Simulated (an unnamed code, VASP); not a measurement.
## Two plane-wave programs on Te

File POSCAR:

```
Te
1.0
   -2.0934040987      2.0934040987      2.0934040987
    2.0934040987     -2.0934040987      2.0934040987
    2.0934040987      2.0934040987     -2.0934040987
Te
1
Direct
    0.0000000000      0.0000000000      0.0000000000
```

Contents of INCAR.step1:

```
ALGO = Normal ; EDIFF = 1E-4
ENCUT = 600 ; GGA = PE
ISMEAR = 0 ; LASPH = True
LCHARG = False ; LREAL = False
LWAVE = True ; NELM = 60
PREC = Accurate ; SIGMA = 0.1
```

File INCAR.step2:

```
ALGO = Normal ; EDIFF = 1E-6
EDIFFG = -0.04 ; ENCUT = 600
IBRION = 2 ; ISIF = 3
ISMEAR = 0 ; ISTART = 1
LASPH = True ; LCHARG = False
LMIXTAU = True ; LREAL = False
LWAVE = False ; METAGGA = R2SCAN
NELM = 60 ; NSW = 90
PREC = Accurate ; SIGMA = 0.1
```

File KPOINTS:

```
k-points
0
Gamma
  6 6 6
```

Input for the unnamed code:

```yaml
crystal:
  lattice:
    - [-2.0934040987, 2.0934040987, 2.0934040987]
    - [2.0934040987, -2.0934040987, 2.0934040987]
    - [2.0934040987, 2.0934040987, -2.0934040987]
  atoms:
    - { symbol: Te, position: [0.0, 0.0, 0.0] }
basis:
  ecutwfc: 500
kpoints:
  mp_grid: { grid: [6, 6, 6] }
hamiltonian:
  xc: r2scan
scf:
  occupations: { method: gaussian, width: 0.1 }
  lower_state_search: "off"
output:
  forces: true
  stress: true
  eigenvalues: true
relax:
  adjacent_minimum: "off"
  f_tol: 0.04
  max_steps: 70
  cell: { stress_tol: 0.4 }
```

Alike in both runs: task relaxation of cell and atoms; functional r2SCAN; k mesh 6 × 6 × 6; occupations gaussian, width 0.1 eV; no spin polarisation.

|  | VASP | unnamed code |
| --- | --- | --- |
| version | VASP 6.6.1 | unnamed code |
| potentials or method | VASP PAW PBE potentials, release 64 (Te), cutoff 600 eV | scalar-relativistic, plane waves, PAW |
| valence electrons in the cell | 6 | 16 |

The unnamed code gave:

- gap on the k mesh at the Fermi level, each at its own relaxed structure (eV): none
- relaxed volume (Å³/atom): 28.22
- relaxed length of the cell vector where the two differ most in proportion (Å): 3.322

Problem. What did VASP give for the same quantities?

Solution. gap on the k mesh at the Fermi level, each at its own relaxed structure (eV): none; relaxed volume (Å³/atom): 28.19; relaxed length of the cell vector where the two differ most in proportion (Å): 3.321.

VASP's potentials were made for PBE, not for r2SCAN. A gap of «none» marks a metal or a gap that the smearing closes. VASP's potentials hold 6 valence electrons a cell and the unnamed code's 16, so a difference there can come from the potentials and not from the codes.

Neither program's run includes spin-orbit coupling. Noted on VASP's run: the volume moved by over 15 %.
